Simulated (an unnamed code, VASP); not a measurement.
**One calculation of SrCl2, two programs**

```xyz
3
Lattice="0.0000 3.5931 3.5931 3.5931 0.0000 3.5931 3.5931 3.5931 0.0000" Properties=species:S:1:pos:R:3 pbc="T T T"
Sr    0.0000    0.0000    0.0000
Cl    1.7966    1.7966    1.7966
Cl    5.3897    5.3897    5.3897
```

Change from the starting cell: hydrostatic strain +2.7%.

Alike in both runs: task single point; functional PBE; k mesh 6 × 6 × 6; occupations fermi-dirac, width 0.02 eV; no spin polarisation.

```csv
,VASP,unnamed code
version,VASP 6.6.1,unnamed code
potentials or method,"VASP PAW PBE potentials, release 64 (Sr_sv, Cl)","plane waves, PAW"
plane-wave cutoff (eV),520,420
valence electrons in the cell,24,24
```

```tsv
	VASP	unnamed code	unnamed code less VASP
gap on the k mesh at the Fermi level (eV)	5.00	5.00	+0.003
pressure (GPa)	-1.7	-1.8	-0.05
```

Time and hardware:

|  | VASP | unnamed code |
| --- | --- | --- |
| wall time | not given | 0.88 s |
| run on | 1 core | 4 threads |
| processor | AMD EPYC 7R13 | Arm Neoverse V1 |
| launch command | `mpirun -np 1 vasp_std > vasp.out` | `dft run input.yaml --threads 4 --pin off --max-ram 4608MiB --backend cpu --events-out ev --progress --plain --runs-dir out` |

Each time is that of a single run on a host shared with other jobs, which can slow it. A time includes anything else that the run computed. The unnamed code was a development build.
